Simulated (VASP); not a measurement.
# MnO (rock salt type): single point with PBE

MnO (rock salt type):

```
Mn O
1.0
     0.00000    2.03869    2.03869
     2.03869    0.00000    2.03869
     2.03869    2.03869    0.00000
Mn O
1 1
Direct
  0.00000 0.00000 0.00000
  0.50000 0.50000 0.50000
```

```yaml
Program: VASP 6.6.1
Task: single point
Functional: PBE
Potentials_or_basis: VASP PAW PBE potentials, release 64 (Mn_pv, O)
Cutoff: 520 eV
k_mesh: 23 × 23 × 23
Occupations: fermi-dirac, width 0.0612256 eV
Spin: no spin polarisation
```

```
Pressure               : 6.2 GPa
Band gap on the k mesh : zero (an odd number of electrons rules out a gap without spin polarisation)
```

Levels at points of the mesh, in eV from the Fermi level:
```
           k point  band 8  band 9  band 10  band 11  band 12  band 13
(0.00, 0.00, 0.00)   -1.80   -1.80    -1.80    -0.98    -0.98     1.78
```

It took 2.4 min on 1 thread of Intel Xeon 8259CL (shared host), peak memory 0.22 GiB.

Caveat: the cell stands under pressure; an odd number of electrons without spin polarisation forces a metal; a magnetic or distorted state may lie lower; the run has no spin polarisation; semilocal functionals often make such compounds metallic where correlation or magnetic order opens a gap, which also shifts bond lengths. Spin polarisation is off, so any magnetic state and its effect on volume and gap are missing.
